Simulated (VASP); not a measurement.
# Mg2ZnTeS2 (P6/mmm) in VASP: a series of runs

The runs below take Mg2ZnTeS2 through single point, with PBE.

Program: VASP 6.6.1. These are calculated values, not measurements. Logs are shortened: lines on timing, memory, paths and dates and some standing lists are left out, and cuts for length are marked.

### Step 1. The cell of the first run

The structure is hexagonal, space group P6/mmm (No. 191). The conventional cell has a = 4.706 Å, b = 4.706 Å, c = 10.222 Å, α = 90.00°, β = 90.00°, γ = 120.00°. Within 3.3 Å of Mg (site symmetry 6mm) lie 1 Zn at 2.53 Å and 1 Te at 2.58 Å. Zn (site symmetry 6/mmm) has 2 Mg at 2.53 Å and 6 S at 2.72 Å within 3.3 Å. Within 3.4 Å of Te (site symmetry 6/mmm) lie 2 Mg at 2.58 Å. S (site symmetry -6m2) has 3 Zn at 2.72 Å and 3 S at 2.72 Å and 6 Mg at 3.72 Å within 3.8 Å.

The cell was generated, and may not be a known phase.

### Step 2. Single point, PBE

Input file INCAR:

```
SYSTEM = Mg2ZnTeS2
PREC = Accurate ; ENCUT = 600
EDIFF = 1E-6 ; ISMEAR = 0
SIGMA = 0.15 ; LREAL = .FALSE.
LASPH = .TRUE. ; NELM = 120
ALGO = Normal ; ISIF = 2
LWAVE = .FALSE. ; LCHARG = .FALSE.
GGA = PE ; NBANDS = 26
GGA_COMPAT = .FALSE.
```

Input file KPOINTS:

```
Automatic mesh
0
G
  3 3 2
  0 0 0
```

Input file POSCAR:

```
Mg2ZnTeS2
1.0
    4.7062880928      0.0000000000      0.0000000000
   -2.3531440464      4.0757650459      0.0000000000
    0.0000000000      0.0000000000     10.2220963282
Mg Zn Te S
2 1 1 2
Direct
    0.0000000000      0.0000000000      0.2521077711
    0.0000000000      0.0000000000      0.7478922289
    0.0000000000      0.0000000000      0.5000000000
    0.0000000000      0.0000000000      0.0000000000
    0.3333333333      0.6666666667      0.5000000000
    0.6666666667      0.3333333333      0.5000000000
```

Potentials or basis: VASP PAW PBE potentials, release 64 (Mg, Zn, Te, S).

On the command line:

```sh
> cat potpaw_PBE.64/Mg/POTCAR potpaw_PBE.64/Zn/POTCAR potpaw_PBE.64/Te/POTCAR potpaw_PBE.64/S/POTCAR > POTCAR
> mpirun -np 1 vasp_std > vasp.out
```

OUTCAR:

```text
SYSTEM = Mg2ZnTeS2
   PREC = Accurate
   ENCUT = 600
   EDIFF = 1E-6
   ISMEAR = 0
   LREAL = .FALSE.
   LASPH = .TRUE.
   NELM = 120
   ISIF = 2
   GGA = PE

 ion  position               nearest neighbor table
   1  0.000  0.000  0.252-   3 2.53   4 2.58
   2  0.000  0.000  0.748-   3 2.53   4 2.58
   3  0.000  0.000  0.500-   1 2.53   2 2.53   5 2.72   6 2.72   6 2.72   5 2.72   6 2.72   5 2.72

   4  0.000  0.000  0.000-   1 2.58   2 2.58
   5  0.333  0.667  0.500-   3 2.72   6 2.72   6 2.72   3 2.72   3 2.72   6 2.72
   6  0.667  0.333  0.500-   5 2.72   3 2.72   5 2.72   3 2.72   3 2.72   5 2.72

  LATTYP: Found a hexagonal cell.
 ALAT       =     4.7062880928
 C/A-ratio  =     2.1720081998

  Lattice vectors:

 A1 = (   4.7062880928,   0.0000000000,   0.0000000000)
 A2 = (  -2.3531440464,   4.0757650459,   0.0000000000)
 A3 = (   0.0000000000,   0.0000000000,  10.2220963282)

Analysis of symmetry for initial positions (statically):
=====================================================================
 Subroutine PRICEL returns:
 Original cell was already a primitive cell.

 Routine SETGRP: Setting up the symmetry group for a
 hexagonal supercell.

 Subroutine GETGRP returns: Found 24 space group operations
 (whereof 24 operations were pure point group operations)
 out of a pool of 24 trial point group operations.

The static configuration has the point symmetry D_6h.

Analysis of symmetry for dynamics (positions and initial velocities):
=====================================================================
 Subroutine PRICEL returns:
 Original cell was already a primitive cell.

 Routine SETGRP: Setting up the symmetry group for a
 hexagonal supercell.

 Subroutine GETGRP returns: Found 24 space group operations
 (whereof 24 operations were pure point group operations)
 out of a pool of 24 trial point group operations.

The dynamic configuration has the point symmetry D_6h.

 Subroutine INISYM returns: Found 24 space group operations
 (whereof 24 operations are pure point group operations),
 and found     1 'primitive' translations

----------------------------------------------------------------------------------------

                                     Primitive cell

  volume of cell :     196.0774

  direct lattice vectors                    reciprocal lattice vectors
     4.706288093  0.000000000  0.000000000     0.212481680  0.122676355  0.000000000
    -2.353144046  4.075765046  0.000000000     0.000000000  0.245352710  0.000000000
     0.000000000  0.000000000 10.222096328     0.000000000  0.000000000  0.097827292

  length of vectors
     4.706288093  4.706288093 10.222096328     0.245352710  0.245352710  0.097827292

  position of ions in fractional coordinates (direct lattice)
     0.000000000  0.000000000  0.252107771
     0.000000000  0.000000000  0.747892229
     0.000000000  0.000000000  0.500000000
     0.000000000  0.000000000  0.000000000
     0.333333333  0.666666667  0.500000000
     0.666666667  0.333333333  0.500000000

  ion indices of the primitive-cell ions
   primitive index   ion index
                 1           1
                 2           2
                 3           3
                 4           4
                 5           5
                 6           6

----------------------------------------------------------------------------------------

 KPOINTS: Automatic mesh

Automatic generation of k-mesh.
 Grid dimensions read from file:
 generate k-points for:    3    3    2

 Generating k-lattice:

  Cartesian coordinates                     Fractional coordinates (reciprocal lattice)
     0.070827227  0.040892118  0.000000000     0.333333333 -0.000000000  0.000000000
     0.000000000  0.081784237  0.000000000     0.000000000  0.333333333  0.000000000
     0.000000000  0.000000000  0.048913646     0.000000000  0.000000000  0.500000000

  Length of vectors
     0.081784237  0.081784237  0.048913646

  Shift w.r.t. Gamma in fractional coordinates (k-lattice)
     0.000000000  0.000000000  0.000000000

 Subroutine IBZKPT returns following result:
 ===========================================

 Found      6 irreducible k-points:

 Following reciprocal coordinates:
            Coordinates               Weight
  0.000000  0.000000  0.000000      1.000000
  0.333333  0.000000  0.000000      6.000000
  0.333333  0.333333  0.000000      2.000000
  0.000000  0.000000  0.500000      1.000000
  0.333333  0.000000  0.500000      6.000000
  0.333333  0.333333  0.500000      2.000000
   k-points           NKPTS =      6   k-points in BZ     NKDIM =      6   number of bands    NBANDS=     26
   number of dos      NEDOS =    301   number of ions     NIONS =      6
   total plane-waves  NPLWV = 134400
   dimension x,y,z NGX =    40 NGY =   40 NGZ =   84
   dimension x,y,z NGXF=    80 NGYF=   80 NGZF=  168
   ions per type =               2   1   1   2
   NGX,Y,Z   is equivalent  to a cutoff of  14.13, 14.13, 13.66 a.u.
   NGXF,Y,Z  is equivalent  to a cutoff of  28.26, 28.26, 27.32 a.u.
 SYSTEM =  Mg2ZnTeS2
   PREC   = accura    normal or accurate (medium, high low for compatibility)
   ISTART =      0    job   : 0-new  1-cont  2-samecut
   ICHARG =      2    charge: 1-file 2-atom 10-const
   ISPIN  =      1    spin polarized calculation?
   LNONCOLLINEAR =      F non collinear calculations
   LSORBIT =      F    spin-orbit coupling
   LASPH  =      T    aspherical Exc in radial PAW
   ENCUT  =  600.0 eV  44.10 Ry    6.64 a.u.   9.40  9.40 20.42*2*pi/ulx,y,z
   NELM   =    120;   NELMIN=  2; NELMDL= -5     # of ELM steps
   EDIFF  = 0.1E-05   stopping-criterion for ELM
   LREAL  =      F    real-space projection
   EDIFFG = 0.1E-04   stopping-criterion for IOM
   NSW    =      0    number of steps for IOM
   IBRION =     -1    ionic relax: 0-MD 1-quasi-New 2-CG
   NFREE  =      0    steps in history (QN), initial steepest desc. (CG)
   ISIF   =      2    stress and relaxation
   ISYM   =      2    0-nonsym 1-usesym 2-fastsym
   POTIM  = 0.5000    time-step for ionic-motion
   TEBEG  =    0.0;   TEEND  =   0.0 temperature during run
   PSTRESS=    0.0 pullay stress
   NELECT =      34.0000    total number of electrons
   NUPDOWN=      -1.0000    fix difference up-down
   EMIN   =  10.00;   EMAX   =-10.00  energy-range for DOS
   EFERMI =   0.00;   METHOD = LEGACY
   ISMEAR =     0;   SIGMA  =   0.15  broadening in eV -4-tet -1-fermi 0-gaus
   EFERMI_NEDOS =   21; number of points for ismear=-14 and -15
   IALGO  =     38    algorithm
   IMIX   =      4    mixing-type and parameters
     AMIX     =   0.40;   BMIX     =  1.00
     AMIX_MAG =   1.60;   BMIX_MAG =  1.00
  volume/ion in A,a.u.               =      32.68       220.53
  Fermi-wavevector in a.u.,A,eV,Ry     =   0.912904  1.725139 11.339018  0.833394
  Thomas-Fermi vector in A             =   2.037354
   LORBIT       =      0    0 simple, 1 ext, 2 COOP (PROOUT), +10 PAW based schemes
   GGA     = PE    functional components
   LHFCALC =     F    Hartree Fock is set to
   AEXX    =    0.0000 exact exchange contribution
   IVDW    =     0    specifies the selected vdW correction
   LEPSILON=     F    determine dielectric tensor
   LRPA    =     F    only Hartree local field effects (RPA)
 non-spin polarized calculation
 Gauss-broadening in eV      SIGMA  =   0.15
  energy-cutoff  :      600.00
  volume of cell :      196.08
 maximum number of plane-waves:      6568
 NGX is ok and might be reduce to    40

 number of electron      33.9999991 magnetization

 Free energy of the ion-electron system (eV)
  ---------------------------------------------------
  ext. energy  EPLUGINS =         0.00000000
  ---------------------------------------------------
  free energy    TOTEN  =       -13.15120535 eV

  energy without entropy =      -13.07990809  energy(sigma->0) =      -13.11555672

 E-fermi :   1.4653     XC(G=0):  -7.4955

 val. band max:        1.4241955620   @ k =   0.0000   0.0000   0.0000
 cond. band min:       1.5601801586   @ k =   0.3333   0.0000   0.5000
 fundamental gap:      0.1359845966
 Fermi energy:         1.4653443700

 k-point     1 :       0.0000    0.0000    0.0000
  band No.  band energies     occupation
      1     -12.8687      2.00000
      2      -9.1192      2.00000
      3      -8.6589      2.00000
      4      -5.9424      2.00000
      5      -5.9424      2.00000
      6      -5.8262      2.00000
[... 18 lines left out ...]
     25       7.4783      0.00000
     26       7.4850      0.00000

 k-point     2 :       0.3333    0.0000    0.0000
  band No.  band energies     occupation
      1     -12.2446      2.00000
      2     -10.3034      2.00000
      3      -8.5128      2.00000
      4      -5.8475      2.00000
      5      -5.7654      2.00000
      6      -5.7190      2.00000
[... 18 lines left out ...]
     25       6.6540      0.00000
     26       6.9381      0.00000

 k-point     3 :       0.3333    0.3333    0.0000
  band No.  band energies     occupation
      1     -11.3392      2.00000
      2     -11.3392      2.00000
      3      -8.4359      2.00000
      4      -5.9946      2.00000
      5      -5.7089      2.00000
      6      -5.7089      2.00000
[... 18 lines left out ...]
     25       7.9850      0.00000
     26       8.5357      0.00000

 k-point     4 :       0.0000    0.0000    0.5000
  band No.  band energies     occupation
      1     -12.8686      2.00000
      2      -9.1192      2.00000
      3      -8.6598      2.00000
      4      -5.9424      2.00000
      5      -5.9424      2.00000
      6      -5.8311      2.00000
[... 18 lines left out ...]
     25       6.9279      0.00000
     26       6.9279      0.00000

 k-point     5 :       0.3333    0.0000    0.5000
  band No.  band energies     occupation
      1     -12.2446      2.00000
      2     -10.3033      2.00000
      3      -8.5127      2.00000
      4      -5.8502      2.00000
      5      -5.7654      2.00000
      6      -5.7190      2.00000
[... 18 lines left out ...]
     25       5.9551      0.00000
     26       6.9281      0.00000

 k-point     6 :       0.3333    0.3333    0.5000
  band No.  band energies     occupation
      1     -11.3392      2.00000
      2     -11.3392      2.00000
      3      -8.4349      2.00000
      4      -5.9946      2.00000
      5      -5.7089      2.00000
      6      -5.7089      2.00000
[... 18 lines left out ...]
     25       5.4255      0.00000
     26       7.9321      0.00000

------------------------ aborting loop because EDIFF is reached ----------------------------------------

  FORCE on cell =-STRESS in cart. coord.  units (eV):
  Direction    XX          YY          ZZ          XY          YZ          ZX
  --------------------------------------------------------------------------------------
  -------------------------------------------------------------------------------------
  Total        0.1717724      0.1717724      0.1662533      0.0000000     -0.0000000      0.0000000
  in kB        1.4035777      1.4035777      1.3584802      0.0000000     -0.0000000      0.0000000
  external PRESSURE =       1.3885452 kB  Pullay stress =       0.0000000 kB

 VOLUME and BASIS-vectors are now :
 -----------------------------------------------------------------------------
  energy-cutoff  :      600.00
  volume of cell :      196.08
      direct lattice vectors                 reciprocal lattice vectors
     4.706288093  0.000000000  0.000000000     0.212481680  0.122676355  0.000000000
    -2.353144046  4.075765046  0.000000000     0.000000000  0.245352710  0.000000000
     0.000000000  0.000000000 10.222096328     0.000000000  0.000000000  0.097827292

 POSITION                                       TOTAL-FORCE (eV/Angst)
 -----------------------------------------------------------------------------------
      0.00000      0.00000      2.57707        -0.000000      0.000000      0.045533
      0.00000      0.00000      7.64503         0.000000      0.000000     -0.045533
      0.00000      0.00000      5.11105         0.000000     -0.000000      0.000000
      0.00000      0.00000      0.00000         0.000000     -0.000000      0.000000
     -0.00000      2.71718      5.11105        -0.000000     -0.000000      0.000000
      2.35314      1.35859      5.11105         0.000000     -0.000000      0.000000
 -----------------------------------------------------------------------------------
    total drift:                               -0.000000      0.000000      0.000000

  FREE ENERGIE OF THE ION-ELECTRON SYSTEM (eV)
  ---------------------------------------------------
  free  energy   TOTEN  =       -13.1512053550 eV

  energy  without entropy=      -13.0799080857  energy(sigma->0) =      -13.11555672
```

It took 66 s on 1 thread of Intel Xeon 8481C, shared host; peak memory 0.39 GiB.

Results:

```yaml
Free_energy: -13.1512 eV
Pressure: 0.1 GPa
Largest_force: 0.046 eV/Å
Band_gap_on_the_k_mesh: zero (bands 17 and 18 overlap by 0.58 eV)
```

Forces in eV/Å, atoms in the order of the input:
```
Mg   0.000  0.000  0.046
Mg   0.000  0.000 -0.046
Zn   0.000  0.000  0.000
Te   0.000  0.000  0.000
S    0.000  0.000  0.000
S    0.000  0.000  0.000
```

Caveat: the k points lie up to 0.51 Å⁻¹ apart, too coarse for converged energies and pressures of a metal; semilocal functionals underestimate gaps, and a narrow one can read as zero; spin-orbit coupling is left out, which moves the levels of the heavy elements.

### Step 3. Single point, PBE

This run uses another cell than the first one, of 37.25 Å³/atom.

Input file INCAR:

```
SYSTEM = Mg2ZnTeS2
  PREC = Accurate
  ENCUT = 600
  EDIFF = 1E-6
  ISMEAR = 0
  SIGMA = 0.15
  LREAL = .False.
  LASPH = .True.
  NELM = 120
  ALGO = Normal
  ISIF = 2
  LWAVE = .False.
  LCHARG = .False.
  GGA = PE
  NBANDS = 26
  GGA_COMPAT = .False.
```

Input file KPOINTS:

```
regular mesh
0
Gamma
  3 3 2
  0 0 0
```

Input file POSCAR:

```
Mg2ZnTeS2
1.0
    5.2022110670     -0.0000000035      0.0000000000
   -2.6011055305      4.5052469416      0.0000000000
    0.0000000000      0.0000000000      9.5367347977
Mg Zn Te S
2 1 1 2
Direct
    0.3333333333      0.6666666667      0.0000000000
    0.6666666667      0.3333333333      0.0000000000
    0.0000000000      0.0000000000      0.5000000000
    0.0000000000      0.0000000000      0.0000000000
    0.0000000000      0.0000000000      0.2749375875
    0.0000000000      0.0000000000      0.7250624125
```

Potentials or basis: VASP PAW PBE potentials, release 64 (Mg, Zn, Te, S).

On the command line:

```sh
> cat potpaw_PBE.64/Mg/POTCAR potpaw_PBE.64/Zn/POTCAR potpaw_PBE.64/Te/POTCAR potpaw_PBE.64/S/POTCAR > POTCAR
> mpirun -np 1 vasp_std > vasp.out
```

Wall time 49 s (1 thread of Intel Xeon 8481C, shared host); peak memory 0.4 GiB.

Results (log left out):

| Quantity | Value |
| --- | --- |
| Free energy | -14.4907 eV |
| Pressure | 0.3 GPa |
| Largest force | 0.024 eV/Å |
| Band gap on the k mesh | zero (bands 17 and 18 overlap by 1.38 eV) |

Forces on the atoms (eV/Å):
```
Mg   0.000  0.000  0.000
Mg   0.000  0.000  0.000
Zn   0.000  0.000  0.000
Te   0.000  0.000  0.000
S    0.000  0.000 -0.024
S    0.000  0.000  0.024
```

Levels at points of the mesh, in eV from the Fermi level:
```csv
k point,band 14,band 15,band 16,band 17,band 18,band 19,band 20,band 21
"(0.00, 0.00, 0.00)",-0.70,-0.70,-0.62,-0.62,0.67,0.67,1.15,2.91
"(0.00, 0.00, 0.50)",-1.09,-1.09,-0.36,-0.17,-0.17,0.67,0.67,2.22
```

Caveat: the k points lie up to 0.46 Å⁻¹ apart, too coarse for converged energies and pressures of a metal; spin-orbit coupling is left out, which moves the levels of the heavy elements.

The gap in the log of VASP goes by the Fermi energy; the results here count the filled bands.